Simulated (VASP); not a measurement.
CsBr:

```xyz
4
Lattice="6.2153 0.0000 0.0000 -3.1077 5.3826 0.0000 0.0000 0.0000 7.2618" Properties=species:S:1:pos:R:3 pbc="T T T"
Cs    0.0000    3.5884    1.8154
Cs    3.1077    1.7942    5.4463
Br    3.1077    1.7942    1.8154
Br    0.0000    3.5884    5.4463
```

Base run:

```yaml
Program: VASP 6.6.1
Functional: PBE
Potentials_or_basis: VASP PAW PBE potentials, release 64 (Cs_sv, Br)
Cutoff: 500 eV
k_mesh: 6 × 6 × 4
Occupations: gaussian, width 0.01 eV
Spin: no spin polarisation
```

Its results: band gap on the k mesh 4.06 eV; pressure 0.2 GPa.

Question: The run is repeated on the same cell with these changes: functional from PBE to r2SCAN; cutoff from 500 eV to 550 eV. What comes out?

Answer: Band gap on the k mesh 4.65 eV; pressure 0.0 GPa.

Caveats: spin-orbit coupling is left out, which moves the levels of the heavy elements; the PAW data sets were made with another functional, which shifts forces and pressure a little (at least some runs).

A k mesh can miss the band edges.

Wall-clock times with 4 atoms in the input: PBE single point, 51 s; r2SCAN single point, 3.7 min. They ran on one MPI rank of Intel Xeon 6975P-C (Granite Rapids). Launch command: `mpirun -np 1 vasp_std > vasp.out`. The times give a sense of scale, and aren't a controlled comparison. The hosts were shared, so the times are rough.
